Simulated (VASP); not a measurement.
SnCl4, in a box:

```
Sn Cl
1.0
    14.20770    0.00000    0.00000
     0.00000   14.70770    0.00000
     0.00000    0.00000   15.20770
Sn Cl
1 4
Direct
  0.50265 0.50433 0.50078
  0.53654 0.36810 0.57034
  0.62340 0.60697 0.52574
  0.36311 0.56276 0.55569
  0.48725 0.47970 0.35099
```

Base run:

```yaml
Program: VASP 6.6.1
Functional: RPBE
Potentials_or_basis: VASP PAW PBE potentials, release 64 (Sn_d, Cl)
Cutoff: 400 eV
k_mesh: 1 × 1 × 1
Occupations: gaussian, width 0.005 eV
Spin: no spin polarisation
```

Its results: gap between the frontier levels 4.04 eV; largest force 0.203 eV/Å.

Q: The run is repeated on the same cell with these changes: functional from RPBE to PBEsol. What comes out?

A: Gap between the frontier levels 3.94 eV; largest force 0.296 eV/Å.

Caveats: the PAW data sets were made with another functional, which shifts forces and pressure a little; spin-orbit coupling is left out, which moves the levels of the heavy elements.

Wall times with 5 atoms in the input: RPBE single point, 2.2 min; PBEsol single point, 3.2 min. They ran on one MPI rank of Intel Xeon 8481C. Launch command: `mpirun -np 1 vasp_gam > vasp.out`. This isn't a like-for-like benchmark. The hosts were shared with other jobs.
